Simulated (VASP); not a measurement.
# Na16Cu (a cell with a defect) in VASP: further runs

Runs on Na16Cu (a cell with a defect). Level: PBE. Tasks: single point.

All numbers are computed with VASP 6.6.1; they aren't measurements. Logs are shortened: lines on timing, memory, paths and dates and some standing lists are left out, and cuts for length are marked.

## Step 1: The cell of the first run

The cell holds a defect, 17 atoms: a = 8.460 Å, b = 8.460 Å, c = 8.460 Å, α = 90.00°, β = 90.00°, γ = 90.00°.

## Step 2: Single point, PBE

Input file INCAR:

```
SYSTEM = Na16Cu
PREC = Accurate ; ENCUT = 520
EDIFF = 1E-6 ; ISMEAR = 0
SIGMA = 0.15 ; LREAL = Auto
LASPH = .TRUE. ; NELM = 100
ALGO = Normal ; ISIF = 2
LWAVE = .FALSE. ; LCHARG = .FALSE.
GGA = PE ; NBANDS = 76
```

Input file KPOINTS:

```
Automatic mesh
0
G
  2 2 2
  0 0 0
```

Input file POSCAR:

```
Na16Cu
1.0
    8.4600000000      0.0000000000      0.0000000000
    0.0000000000      8.4600000000      0.0000000000
    0.0000000000      0.0000000000      8.4600000000
Na Cu
16 1
Direct
    0.0435861702     -0.0003234043     -0.0247341608
    0.4560842790     -0.0011936170     -0.0531752955
    0.0204059102      0.4998213948      0.0438469267
   -0.0611316785      0.0032734043      0.4706326241
    0.2557308511      0.2168801418      0.3057781324
    0.4875120567      0.5005152482      0.0166912530
    0.5311416076      0.0006834515      0.5303002364
    0.7279346336      0.2270552009      0.2124226950
   -0.0234671395      0.4993861702      0.4751500000
    0.2541784870      0.7836306147      0.3078635934
    0.2439211584      0.3011988180      0.7446405437
    0.5327024823      0.4998917258      0.5000243499
    0.7293217494      0.7733165485      0.2139148936
    0.7793235225      0.2551333333      0.7655963357
    0.2440917258      0.6958742317      0.7453226950
    0.7812209220      0.7462236407      0.7639046099
    0.2153788416     -0.0019294326      0.6383303783
```

Potentials or basis: VASP PAW PBE potentials, release 64 (Na_pv, Cu).

Launch:

```sh
$ cat potpaw_PBE.64/Na_pv/POTCAR potpaw_PBE.64/Cu/POTCAR > POTCAR
$ mpirun -np 1 vasp_std > vasp.out
```

OUTCAR:

```text
SYSTEM = Na16Cu
   PREC = Accurate
   ENCUT = 520
   EDIFF = 1E-6
   ISMEAR = 0
   LREAL = Auto
   LASPH = .TRUE.
   NELM = 100
   ISIF = 2
   GGA = PE

 ion  position               nearest neighbor table
   1  0.044  1.000  0.975-
   2  0.456  0.999  0.947-
   3  0.020  0.500  0.044-
   4  0.939  0.003  0.471-  17 2.74
   5  0.256  0.217  0.306-
   6  0.488  0.501  0.017-
   7  0.531  0.001  0.530-
   8  0.728  0.227  0.212-
   9  0.977  0.499  0.475-
  10  0.254  0.784  0.308-
  11  0.244  0.301  0.745-  17 2.73
  12  0.533  0.500  0.500-
  13  0.729  0.773  0.214-
  14  0.779  0.255  0.766-
  15  0.244  0.696  0.745-  17 2.72
  16  0.781  0.746  0.764-
  17  0.215  0.998  0.638-  15 2.72  11 2.73   4 2.74

  LATTYP: Found a simple cubic cell.
 ALAT       =     8.4600000000

  Lattice vectors:

 A1 = (   8.4600000000,   0.0000000000,   0.0000000000)
 A2 = (   0.0000000000,   8.4600000000,   0.0000000000)
 A3 = (   0.0000000000,   0.0000000000,   8.4600000000)

Analysis of symmetry for initial positions (statically):
=====================================================================
 Subroutine PRICEL returns:
 Original cell was already a primitive cell.

 Routine SETGRP: Setting up the symmetry group for a
 simple cubic supercell.

 Subroutine GETGRP returns: Found  1 space group operations
 (whereof  1 operations were pure point group operations)
 out of a pool of 48 trial point group operations.

The static configuration has the point symmetry C_1 .

Analysis of symmetry for dynamics (positions and initial velocities):
=====================================================================
 Subroutine PRICEL returns:
 Original cell was already a primitive cell.

 Routine SETGRP: Setting up the symmetry group for a
 simple cubic supercell.

 Subroutine GETGRP returns: Found  1 space group operations
 (whereof  1 operations were pure point group operations)
 out of a pool of 48 trial point group operations.

The dynamic configuration has the point symmetry C_1 .

 Subroutine INISYM returns: Found  1 space group operations
 (whereof  1 operations are pure point group operations),
 and found     1 'primitive' translations

----------------------------------------------------------------------------------------
[... 108 lines left out ...]
   EDIFFG = 0.1E-04   stopping-criterion for IOM
   NSW    =      0    number of steps for IOM
   IBRION =     -1    ionic relax: 0-MD 1-quasi-New 2-CG
   NFREE  =      0    steps in history (QN), initial steepest desc. (CG)
   ISIF   =      2    stress and relaxation
   ISYM   =      2    0-nonsym 1-usesym 2-fastsym
   POTIM  = 0.5000    time-step for ionic-motion
   TEBEG  =    0.0;   TEEND  =   0.0 temperature during run
   PSTRESS=    0.0 pullay stress
   NELECT =     123.0000    total number of electrons
   NUPDOWN=      -1.0000    fix difference up-down
   EMIN   =  10.00;   EMAX   =-10.00  energy-range for DOS
   EFERMI =   0.00;   METHOD = LEGACY
   ISMEAR =     0;   SIGMA  =   0.15  broadening in eV -4-tet -1-fermi 0-gaus
   EFERMI_NEDOS =   21; number of points for ismear=-14 and -15
   IALGO  =     38    algorithm
   IMIX   =      4    mixing-type and parameters
     AMIX     =   0.40;   BMIX     =  1.00
     AMIX_MAG =   1.60;   BMIX_MAG =  1.00
  volume/ion in A,a.u.               =      35.62       240.36
  Fermi-wavevector in a.u.,A,eV,Ry     =   0.962364  1.818605 12.600968  0.926145
  Thomas-Fermi vector in A             =   2.091817
   LORBIT       =      0    0 simple, 1 ext, 2 COOP (PROOUT), +10 PAW based schemes
   GGA     = PE    functional components
   LHFCALC =     F    Hartree Fock is set to
   AEXX    =    0.0000 exact exchange contribution
   IVDW    =     0    specifies the selected vdW correction
   LEPSILON=     F    determine dielectric tensor
   LRPA    =     F    only Hartree local field effects (RPA)
 non-spin polarized calculation
 Gauss-broadening in eV      SIGMA  =   0.15
  energy-cutoff  :      520.00
  volume of cell :      605.50
 maximum number of plane-waves:     16384
 NGX is ok and might be reduce to    64

 number of electron     122.9999994 magnetization

 Free energy of the ion-electron system (eV)
  ---------------------------------------------------
  ext. energy  EPLUGINS =         0.00000000
  ---------------------------------------------------
  free energy    TOTEN  =       -23.61841099 eV

  energy without entropy =      -23.46474466  energy(sigma->0) =      -23.54157783

 E-fermi :   0.2677     XC(G=0):  -6.6222

 val. band max:        0.2593304107   @ k =   0.0000   0.5000   0.5000
 cond. band min:       0.2805125829   @ k =   0.5000   0.0000   0.5000
 fundamental gap:      0.0211821722
 Fermi energy:         0.2677484487

 k-point     1 :       0.0000    0.0000    0.0000
  band No.  band energies     occupation
      1     -24.6658      2.00000
      2     -24.6590      2.00000
      3     -24.6501      2.00000
      4     -24.6115      2.00000
      5     -24.6080      2.00000
      6     -24.6056      2.00000
[... 597 lines left out ...]
     72       2.6720      0.00000
     73       2.6934      0.00000
 [bands above 73 left out]

------------------------ aborting loop because EDIFF is reached ----------------------------------------

  FORCE on cell =-STRESS in cart. coord.  units (eV):
  Direction    XX          YY          ZZ          XY          YZ          ZX
  --------------------------------------------------------------------------------------
  -------------------------------------------------------------------------------------
  Total        0.7402712      0.8744012     -0.4047316     -0.0220677     -0.0267711      0.7645148
  in kB        1.9588012      2.3137169     -1.0709436     -0.0583924     -0.0708378      2.0229512
  external PRESSURE =       1.0671915 kB  Pullay stress =       0.0000000 kB

 VOLUME and BASIS-vectors are now :
 -----------------------------------------------------------------------------
  energy-cutoff  :      520.00
  volume of cell :      605.50
      direct lattice vectors                 reciprocal lattice vectors
     8.460000000  0.000000000  0.000000000     0.118203310  0.000000000  0.000000000
     0.000000000  8.460000000  0.000000000     0.000000000  0.118203310  0.000000000
     0.000000000  0.000000000  8.460000000     0.000000000  0.000000000  0.118203310

 POSITION                                       TOTAL-FORCE (eV/Angst)
 -----------------------------------------------------------------------------------
      0.36874      8.45726      8.25075        -0.010403      0.001164     -0.014054
      3.85847      8.44990      8.01014         0.005577      0.000096      0.002488
      0.17263      4.22849      0.37094         0.003325     -0.000743      0.000840
      7.94283      0.02769      3.98155        -0.008148     -0.001387      0.009596
      2.16348      1.83481      2.58688         0.001617     -0.005619      0.000916
      4.12435      4.23436      0.14121        -0.015913      0.000723      0.006259
[... 9 lines left out ...]
      6.60913      6.31305      6.46263        -0.009110     -0.013556      0.006675
      1.82210      8.44368      5.40028         0.022435      0.004900     -0.010280
 -----------------------------------------------------------------------------------
    total drift:                                0.000404     -0.000729      0.000699

  FREE ENERGIE OF THE ION-ELECTRON SYSTEM (eV)
  ---------------------------------------------------
  free  energy   TOTEN  =       -23.6184109916 eV

  energy  without entropy=      -23.4647446628  energy(sigma->0) =      -23.54157783
```

OSZICAR:

```text
N       E                     dE             d eps       ncg     rms          rms(c)
DAV:   1     0.112557006589E+04    0.11256E+04   -0.62424E+04  1280   0.164E+03
DAV:   2     0.562134447885E+02   -0.10694E+04   -0.10547E+04  1216   0.457E+02
DAV:   3    -0.218243900534E+02   -0.78038E+02   -0.76209E+02  1356   0.161E+02
DAV:   4    -0.241694624449E+02   -0.23451E+01   -0.23280E+01  1336   0.286E+01
DAV:   5    -0.242572939552E+02   -0.87832E-01   -0.87810E-01  1796   0.613E+00    0.427E+00
DAV:   6    -0.237933751234E+02    0.46392E+00   -0.37123E+00  1460   0.113E+01    0.187E+00
DAV:   7    -0.236534956808E+02    0.13988E+00   -0.15034E+00  1344   0.508E+00    0.150E+00
DAV:   8    -0.236196465163E+02    0.33849E-01   -0.21523E-01  1572   0.212E+00    0.329E-01
DAV:   9    -0.236192013340E+02    0.44518E-03   -0.21077E-02  1488   0.683E-01    0.135E-01
DAV:  10    -0.236183876918E+02    0.81364E-03   -0.30686E-03  1464   0.377E-01    0.323E-02
DAV:  11    -0.236184122814E+02   -0.24590E-04   -0.30824E-04  1368   0.708E-02    0.101E-02
DAV:  12    -0.236184119292E+02    0.35222E-06   -0.27440E-05  1308   0.380E-02    0.710E-03
DAV:  13    -0.236184109916E+02    0.93761E-06   -0.85682E-06  1096   0.202E-02
   1 F= -.23618411E+02 E0= -.23541578E+02  d E =-.153666E+00
```

Run time: 5.1 min. Hardware: 1 thread of Intel Xeon Platinum 8488C (Sapphire Rapids), shared host; peak memory 0.65 GiB.

What came out:

| Quantity | Value |
| --- | --- |
| Free energy | -23.6184 eV |
| Pressure | 0.1 GPa |
| Largest force | 0.025 eV/Å |
| Band gap on the k mesh | zero (an odd number of electrons rules out a gap without spin polarisation) |

Forces in eV/Å, atoms in the order of the input:
```
Na  -0.010  0.001 -0.014
Na   0.006  0.000  0.002
Na   0.003 -0.001  0.001
Na  -0.008 -0.001  0.010
Na   0.002 -0.006  0.001
Na  -0.016  0.001  0.006
Na   0.018 -0.002 -0.015
Na   0.008 -0.003  0.004
Na  -0.001 -0.001  0.004
Na   0.003  0.004 -0.001
Na  -0.002  0.011  0.001
Na  -0.011  0.000 -0.007
Na   0.008  0.004  0.004
Na  -0.009  0.013  0.008
Na  -0.003 -0.011  0.001
Na  -0.009 -0.014  0.007
Cu   0.022  0.005 -0.010
```

Levels at points of the mesh, in eV from the Fermi level:
```
           k point  band 59  band 60  band 61  band 62  band 63  band 64
(0.00, 0.00, 0.00)    -0.94    -0.86     0.23     0.71     0.86     0.87
(0.50, 0.00, 0.00)    -0.52    -0.44    -0.41    -0.39    -0.37     1.04
(0.00, 0.50, 0.00)    -0.53    -0.44    -0.40    -0.37    -0.35     1.05
(0.00, 0.00, 0.50)    -0.54    -0.48    -0.44    -0.38    -0.37     0.93
(0.50, 0.50, 0.00)    -0.21     0.01     0.03     0.06     0.07     0.08
(0.00, 0.50, 0.50)    -0.14    -0.02    -0.01     0.07     0.09     0.13
(0.50, 0.00, 0.50)    -0.14    -0.03     0.01     0.05     0.07     0.15
(0.50, 0.50, 0.50)    -1.43    -1.43    -1.39     1.45     1.77     1.83
```

Caveat: the k points lie up to 0.37 Å⁻¹ apart, too coarse for converged energies and pressures of a metal.

## Step 3: Single point, PBE

Input file INCAR:

```
SYSTEM = Na16Cu
PREC = Accurate
ENCUT = 520
EDIFF = 1E-7
ISMEAR = 0
SIGMA = 0.15
LREAL = Auto
LASPH = .TRUE.
NELM = 60
ALGO = Normal
ISIF = 2
LWAVE = .FALSE.
LCHARG = .FALSE.
GGA = PE
NBANDS = 76
```

Input file KPOINTS:

```
regular mesh
0
G
  2 2 2
  0 0 0
```

Input file POSCAR:

```
Na16Cu
1.0
    8.4600000000      0.0000000000      0.0000000000
    0.0000000000      8.4600000000      0.0000000000
    0.0000000000      0.0000000000      8.4600000000
Na Cu
16 1
Direct
    0.0307911348      0.0010284870      0.0303628842
    0.4470302600     -0.0010588652     -0.0446030733
    0.0002717494      0.5000618203      0.0328814421
   -0.0295128842      0.0037536643      0.4385755319
    0.2657401891      0.2555397163      0.2795872340
    0.5174145390      0.5006615839     -0.0128666667
    0.4759468085     -0.0001722222      0.5440691489
    0.7123408983      0.2272290780      0.2276669031
   -0.0245236407      0.4996470449      0.4761801418
    0.2639433806      0.7463913712      0.2816085106
    0.2446793144      0.3013047281      0.7438680851
    0.5443541371      0.5000543735      0.5206767139
    0.7139413712      0.7736186761      0.2290845154
    0.8062239953      0.2168426714      0.7556346336
    0.2455541371      0.6957669031      0.7442086288
    0.8086484634      0.7842008274      0.7540301418
    0.1393632388     -0.0019132388      0.7143429078
```

Potentials or basis: VASP PAW PBE potentials, release 64 (Na_pv, Cu).

Launch:

```sh
$ cat potpaw_PBE.64/Na_pv/POTCAR potpaw_PBE.64/Cu/POTCAR > POTCAR
$ mpirun -np 1 vasp_std > vasp.out
```

OUTCAR:

```text
SYSTEM = Na16Cu
   PREC = Accurate
   ENCUT = 520
   EDIFF = 1E-7
   ISMEAR = 0
   LREAL = Auto
   LASPH = .TRUE.
   NELM = 60
   ISIF = 2
   GGA = PE

 ion  position               nearest neighbor table
   1  0.031  0.001  0.030-
   2  0.447  0.999  0.955-
   3  0.000  0.500  0.033-
   4  0.970  0.004  0.439-  17 2.74
   5  0.266  0.256  0.280-
   6  0.517  0.501  0.987-
   7  0.476  1.000  0.544-
   8  0.712  0.227  0.228-
   9  0.975  0.500  0.476-
  10  0.264  0.746  0.282-
  11  0.245  0.301  0.744-  17 2.73
  12  0.544  0.500  0.521-
  13  0.714  0.774  0.229-
  14  0.806  0.217  0.756-
  15  0.246  0.696  0.744-  17 2.72
  16  0.809  0.784  0.754-
  17  0.139  0.998  0.714-  15 2.72  11 2.73   4 2.74

  LATTYP: Found a simple cubic cell.
 ALAT       =     8.4600000000

  Lattice vectors:

 A1 = (   8.4600000000,   0.0000000000,   0.0000000000)
 A2 = (   0.0000000000,   8.4600000000,   0.0000000000)
[... 189 lines left out ...]

 E-fermi :   0.2680     XC(G=0):  -6.6221

 val. band max:        0.2587137868   @ k =   0.5000   0.5000   0.0000
 cond. band min:       0.2795776855   @ k =   0.5000   0.0000   0.5000
 fundamental gap:      0.0208638987
 Fermi energy:         0.2680358088

 k-point     1 :       0.0000    0.0000    0.0000
  band No.  band energies     occupation
      1     -24.6666      2.00000
      2     -24.6598      2.00000
      3     -24.6508      2.00000
      4     -24.6117      2.00000
      5     -24.6087      2.00000
      6     -24.6056      2.00000
[... 597 lines left out ...]
     72       2.6716      0.00000
     73       2.6954      0.00000
 [bands above 73 left out]

------------------------ aborting loop because EDIFF is reached ----------------------------------------

  FORCE on cell =-STRESS in cart. coord.  units (eV):
  Direction    XX          YY          ZZ          XY          YZ          ZX
  --------------------------------------------------------------------------------------
  -------------------------------------------------------------------------------------
  Total       -0.3987456      0.8822501      0.7363282     -0.0290539     -0.0246577      0.7764898
  in kB       -1.0551042      2.3344857      1.9483677     -0.0768784     -0.0652457      2.0546377
  external PRESSURE =       1.0759164 kB  Pullay stress =       0.0000000 kB

 VOLUME and BASIS-vectors are now :
 -----------------------------------------------------------------------------
  energy-cutoff  :      520.00
  volume of cell :      605.50
      direct lattice vectors                 reciprocal lattice vectors
     8.460000000  0.000000000  0.000000000     0.118203310  0.000000000  0.000000000
     0.000000000  8.460000000  0.000000000     0.000000000  0.118203310  0.000000000
     0.000000000  0.000000000  8.460000000     0.000000000  0.000000000  0.118203310

 POSITION                                       TOTAL-FORCE (eV/Angst)
 -----------------------------------------------------------------------------------
      0.26049      0.00870      0.25687        -0.013525     -0.001732      0.020808
      3.78188      8.45104      8.08266         0.003404      0.000109      0.010413
      0.00230      4.23052      0.27818        -0.007682      0.000501     -0.011640
      8.21032      0.03176      3.71035         0.009534     -0.001736     -0.010549
      2.24816      2.16187      2.36531         0.009384      0.009801     -0.009186
      4.37733      4.23560      8.35115         0.004604      0.000716     -0.016029
[... 9 lines left out ...]
      6.84117      6.63434      6.37909        -0.001837     -0.000002      0.002110
      1.17901      8.44381      6.04334        -0.012650      0.003585      0.022758
 -----------------------------------------------------------------------------------
    total drift:                                0.000893      0.000322     -0.001578

  FREE ENERGIE OF THE ION-ELECTRON SYSTEM (eV)
  ---------------------------------------------------
  free  energy   TOTEN  =       -23.6177894006 eV

  energy  without entropy=      -23.4644889190  energy(sigma->0) =      -23.54113916
```

OSZICAR:

```text
N       E                     dE             d eps       ncg     rms          rms(c)
DAV:   1     0.112848306015E+04    0.11285E+04   -0.62302E+04  1288   0.164E+03
DAV:   2     0.566729371420E+02   -0.10718E+04   -0.10561E+04  1216   0.458E+02
DAV:   3    -0.218121851480E+02   -0.78485E+02   -0.76625E+02  1368   0.161E+02
DAV:   4    -0.241707984577E+02   -0.23586E+01   -0.23394E+01  1328   0.287E+01
DAV:   5    -0.242591017283E+02   -0.88303E-01   -0.88281E-01  1828   0.615E+00    0.428E+00
DAV:   6    -0.237934510064E+02    0.46565E+00   -0.37270E+00  1444   0.114E+01    0.188E+00
DAV:   7    -0.236529548239E+02    0.14050E+00   -0.15113E+00  1352   0.510E+00    0.150E+00
DAV:   8    -0.236190284164E+02    0.33926E-01   -0.21634E-01  1580   0.212E+00    0.330E-01
DAV:   9    -0.236186096230E+02    0.41879E-03   -0.21562E-02  1472   0.682E-01    0.139E-01
DAV:  10    -0.236177658735E+02    0.84375E-03   -0.32144E-03  1464   0.377E-01    0.319E-02
DAV:  11    -0.236177905519E+02   -0.24678E-04   -0.30592E-04  1344   0.716E-02    0.103E-02
DAV:  12    -0.236177902754E+02    0.27641E-06   -0.27498E-05  1496   0.389E-02    0.712E-03
DAV:  13    -0.236177893909E+02    0.88449E-06   -0.86854E-06  1616   0.201E-02    0.121E-03
DAV:  14    -0.236177894006E+02   -0.96115E-08   -0.63308E-07  1036   0.447E-03
   1 F= -.23617789E+02 E0= -.23541139E+02  d E =-.153300E+00
```

stdout:

```text
POSCAR found type information on POSCAR NaCu
 POSCAR found :  2 types and      17 ions
 scaLAPACK will be used
 LDA part: xc-table for (Slater+PW92), standard interpolation
 POSCAR, INCAR and KPOINTS ok, starting setup
 FFT: planning ... GRIDC
 FFT: planning ... GRID_SOFT
 FFT: planning ... GRID
 WAVECAR not read
 entering main loop
```

Wall time 9.6 min (1 thread of Intel Xeon 8481C, shared host); peak memory 0.66 GiB.

What came out:

| Item | Value |
| --- | --- |
| Free energy | -23.6178 eV |
| Pressure | 0.1 GPa |
| Largest force | 0.026 eV/Å |
| Band gap on the k mesh | zero (an odd number of electrons rules out a gap without spin polarisation) |

Forces in eV/Å, atoms in the order of the input:
```
Na  -0.014 -0.002  0.021
Na   0.003  0.000  0.010
Na  -0.008  0.001 -0.012
Na   0.010 -0.002 -0.011
Na   0.009  0.010 -0.009
Na   0.005  0.001 -0.016
Na  -0.014  0.001 -0.016
Na   0.004 -0.004  0.008
Na   0.002 -0.001  0.002
Na   0.008 -0.011 -0.009
Na   0.002  0.014 -0.002
Na   0.001 -0.001  0.003
Na   0.005  0.004  0.008
Na   0.001 -0.002  0.001
Na   0.001 -0.011 -0.003
Na  -0.002  0.000  0.002
Cu  -0.013  0.004  0.023
```

Stress tensor (GPa, compression positive):
```
-0.11 -0.01  0.21
-0.01  0.23 -0.01
 0.21 -0.01  0.19
```

Caveat: the k points lie up to 0.37 Å⁻¹ apart, too coarse for converged energies and pressures of a metal.

The gap in the log of VASP goes by the Fermi energy; the results here count the filled bands.